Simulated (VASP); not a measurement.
# ZnO (P6_3mc) in VASP: further runs, part 2 of 2

VASP 6.6.1. Earlier steps stand in the parts before.

## Step 3: Single point, PBE

Input file INCAR:

```
SYSTEM = ZnO
  ALGO = Normal
  EDIFF = 1E-6
  ENCUT = 600
  GGA = PE
  GGA_COMPAT = .False.
  ISIF = 2
  ISMEAR = 0
  LASPH = .True.
  LCHARG = .True.
  LELF = .True.
  LREAL = .False.
  LVHAR = .True.
  LWAVE = .False.
  NBANDS = 26
  NELM = 120
  PREC = Accurate
  SIGMA = 0.01
```

Input file KPOINTS:

```
k-points
0
Gamma
  9 9 4
  0 0 0
```

Input file POSCAR:

```
ZnO
1.0
    3.2353522091      0.0000000000      0.0000000000
   -1.6176761045      2.8018972033      0.0000000000
    0.0000000000      0.0000000000      5.2109131157
Zn O
2 2
Direct
    0.3333333333      0.6666666667      0.4996551080
    0.6666666667      0.3333333333     -0.0003448920
    0.6666666667      0.3333333333      0.3793548920
    0.3333333333      0.6666666667      0.8793548920
```

Potentials or basis: VASP PAW PBE potentials, release 64 (Zn, O).

Run with:

```
cat potpaw_PBE.64/Zn/POTCAR potpaw_PBE.64/O/POTCAR > POTCAR
mpirun -np 1 vasp_std > vasp.out
```

OUTCAR:

```text
SYSTEM = ZnO
   EDIFF = 1E-6
   ENCUT = 600
   GGA = PE
   ISIF = 2
   ISMEAR = 0
   LASPH = .True.
   LREAL = .False.
   NELM = 120
   PREC = Accurate

 ion  position               nearest neighbor table
   1  0.333  0.667  0.500-   3 1.97   3 1.97   3 1.97   4 1.98
   2  0.667  0.333  1.000-   4 1.97   4 1.97   4 1.97   3 1.98
   3  0.667  0.333  0.379-   1 1.97   1 1.97   1 1.97   2 1.98
   4  0.333  0.667  0.879-   2 1.97   2 1.97   2 1.97   1 1.98

  LATTYP: Found a hexagonal cell.
 ALAT       =     3.2353522091
 C/A-ratio  =     1.6106169526

  Lattice vectors:

 A1 = (   3.2353522091,   0.0000000000,   0.0000000000)
 A2 = (  -1.6176761045,   2.8018972033,   0.0000000000)
 A3 = (   0.0000000000,   0.0000000000,   5.2109131157)

Analysis of symmetry for initial positions (statically):
=====================================================================
 Subroutine PRICEL returns:
 Original cell was already a primitive cell.

 Routine SETGRP: Setting up the symmetry group for a
 hexagonal supercell.
[... 170 lines left out ...]
  free energy    TOTEN  =       -17.81221980 eV

  energy without entropy =      -17.81221980  energy(sigma->0) =      -17.81221980

 E-fermi :   1.3373     XC(G=0): -10.9521

 val. band max:        1.2754654947   @ k =   0.0000   0.0000   0.0000
 cond. band min:       2.0696769692   @ k =   0.0000   0.0000   0.0000
 fundamental gap:      0.7942114745
 Fermi energy:         1.3373323349

 k-point     1 :       0.0000    0.0000    0.0000
  band No.  band energies     occupation
      1     -16.8814      2.00000
      2     -16.1475      2.00000
      3      -4.4627      2.00000
      4      -4.4627      2.00000
      5      -4.4239      2.00000
      6      -4.4090      2.00000
[... 685 lines left out ...]
     25      15.0794      0.00000
     26      16.2592      0.00000

 [... further k-points ...]

------------------------ aborting loop because EDIFF is reached ----------------------------------------

  FORCE on cell =-STRESS in cart. coord.  units (eV):
  Direction    XX          YY          ZZ          XY          YZ          ZX
  --------------------------------------------------------------------------------------
  -------------------------------------------------------------------------------------
  Total        2.0539441      2.0539441      2.0898298      0.0000000      0.0000000      0.0000000
  in kB       69.6645137     69.6645137     70.8816653      0.0000000      0.0000000      0.0000000
  external PRESSURE =      70.0702309 kB  Pullay stress =       0.0000000 kB

 VOLUME and BASIS-vectors are now :
 -----------------------------------------------------------------------------
  energy-cutoff  :      600.00
  volume of cell :       47.24
      direct lattice vectors                 reciprocal lattice vectors
     3.235352209  0.000000000  0.000000000     0.309085359  0.178450515  0.000000000
    -1.617676105  2.801897203  0.000000000     0.000000000  0.356901031  0.000000000
     0.000000000  0.000000000  5.210913116     0.000000000  0.000000000  0.191904946

 POSITION                                       TOTAL-FORCE (eV/Angst)
 -----------------------------------------------------------------------------------
     -0.00000      1.86793      2.60366         0.000000     -0.000000      0.003618
      1.61768      0.93397      5.20912        -0.000000      0.000000      0.003618
      1.61768      0.93397      1.97679         0.000000      0.000000     -0.003618
     -0.00000      1.86793      4.58224        -0.000000      0.000000     -0.003618
 -----------------------------------------------------------------------------------
    total drift:                                0.000000     -0.000000     -0.000801

  FREE ENERGIE OF THE ION-ELECTRON SYSTEM (eV)
  ---------------------------------------------------
  free  energy   TOTEN  =       -17.8122197951 eV

  energy  without entropy=      -17.8122197951  energy(sigma->0) =      -17.81221980
```

OSZICAR:

```text
N       E                     dE             d eps       ncg     rms          rms(c)
DAV:   1     0.317151891521E+03    0.31715E+03   -0.19912E+04  1904   0.224E+03
DAV:   2     0.145530083549E+02   -0.30260E+03   -0.28304E+03  1930   0.444E+02
DAV:   3    -0.202834767606E+02   -0.34836E+02   -0.34340E+02  2064   0.149E+02
DAV:   4    -0.210492414580E+02   -0.76576E+00   -0.76370E+00  2106   0.223E+01
DAV:   5    -0.210529565315E+02   -0.37151E-02   -0.37148E-02  2058   0.162E+00    0.149E+01
DAV:   6    -0.176381436353E+02    0.34148E+01   -0.65461E+00  2930   0.615E+01    0.915E+00
DAV:   7    -0.178500489945E+02   -0.21191E+00   -0.29586E+00  1944   0.171E+01    0.547E+00
DAV:   8    -0.178613675841E+02   -0.11319E-01   -0.50082E-01  2774   0.774E+00    0.164E+00
DAV:   9    -0.178093167151E+02    0.52051E-01   -0.10708E-01  2780   0.657E+00    0.290E-01
DAV:  10    -0.178121257099E+02   -0.28090E-02   -0.37671E-02  1896   0.133E+00    0.135E-01
DAV:  11    -0.178121780229E+02   -0.52313E-04   -0.53377E-04  2010   0.220E-01    0.333E-02
DAV:  12    -0.178122173628E+02   -0.39340E-04   -0.81440E-05  2170   0.223E-01    0.195E-02
DAV:  13    -0.178122256334E+02   -0.82706E-05   -0.20967E-05  2156   0.944E-02    0.202E-02
DAV:  14    -0.178122199056E+02    0.57278E-05   -0.11993E-05  2406   0.405E-02    0.267E-03
DAV:  15    -0.178122197951E+02    0.11051E-06   -0.35474E-06  1830   0.163E-02
   1 F= -.17812220E+02 E0= -.17812220E+02  d E =-.830265E-21
```

stdout:

```text
POSCAR found type information on POSCAR ZnO
 POSCAR found :  2 types and       4 ions
 scaLAPACK will be used
 LDA part: xc-table for (Slater+PW92), standard interpolation
 POSCAR, INCAR and KPOINTS ok, starting setup
 FFT: planning ... GRIDC
 FFT: planning ... GRID_SOFT
 FFT: planning ... GRID
 WAVECAR not read
 entering main loop
```

It took 53 s on 1 thread of Intel Xeon 8481C, shared host; peak memory 0.2 GiB.

What came out:

| Quantity | Value |
| --- | --- |
| Free energy | -17.8122 eV |
| Pressure | 7.0 GPa |
| Largest force | 0.004 eV/Å |
| Band gap on the k mesh | 0.79 eV |

Forces in eV/Å, atoms in the order of the input:
```
Zn   0.000  0.000  0.004
Zn   0.000  0.000  0.004
O    0.000  0.000 -0.004
O    0.000  0.000 -0.004
```

Caveat: the cell stands under pressure; semilocal functionals underestimate gaps, and a narrow one can read as zero.
